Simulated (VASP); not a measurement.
A run of VASP 6.6.1 is set up as follows.

File POSCAR:

```
NbH
1.0
   -1.5999365205      1.5999365205      1.9677167851
    1.5999365205     -1.5999365205      1.9677167851
    1.5999365205      1.5999365205     -1.9677167851
Nb H
1 1
Direct
    0.0000000000      0.0000000000      0.0000000000
    0.5000000000      0.5000000000      0.0000000000
```

File INCAR.step1:

```
SYSTEM = NbH
ALGO = Normal ; EDIFF = 1E-5
ENCUT = 550 ; GGA = PE
GGA_COMPAT = .False. ; ISMEAR = -1
LASPH = .True. ; LCHARG = .False.
LREAL = .False. ; LWAVE = .True.
NBANDS = 14 ; NELM = 120
PREC = Accurate ; SIGMA = 0.15
```

INCAR.step2

```
SYSTEM = NbH
ALGO = Normal ; EDIFF = 1E-6
ENCUT = 550 ; GGA_COMPAT = .False.
ISIF = 2 ; ISMEAR = -1
ISTART = 1 ; LASPH = .True.
LCHARG = .False. ; LMIXTAU = .True.
LREAL = .False. ; LWAVE = .False.
METAGGA = R2SCAN ; NBANDS = 14
NELM = 120 ; PREC = Accurate
SIGMA = 0.15
```

File KPOINTS:

```
k-points
0
Gamma
  12 12 12
  0 0 0
```

Potentials or basis: VASP PAW PBE potentials, release 64 (Nb_sv, H).

Run with:

```bash
$ cat potpaw_PBE.64/Nb_sv/POTCAR potpaw_PBE.64/H/POTCAR > POTCAR
$ cp INCAR.step1 INCAR
$ mpirun -np 1 vasp_std > vasp.out
$ cp INCAR.step2 INCAR
$ mpirun -np 1 vasp_std > vasp.out
```

Task: Predict the pressure.

Result: -0.2 GPa.

Task: Estimate the band gap on the k mesh.

Result: Zero (bands 7 and 8 overlap by 4.35 eV).

Stress tensor (GPa, compression positive):
```
-0.25  0.00  0.00
 0.00 -0.25  0.00
 0.00  0.00 -0.16
```

Caveat: the PAW data sets were made with another functional, which shifts forces and pressure a little.

Timing: the r2SCAN single point behind this (2 atoms in its input) took 2.2 min (wall time) on one MPI rank of AMD EPYC 9R45 (Zen 5). The host was shared, so the time is rough.
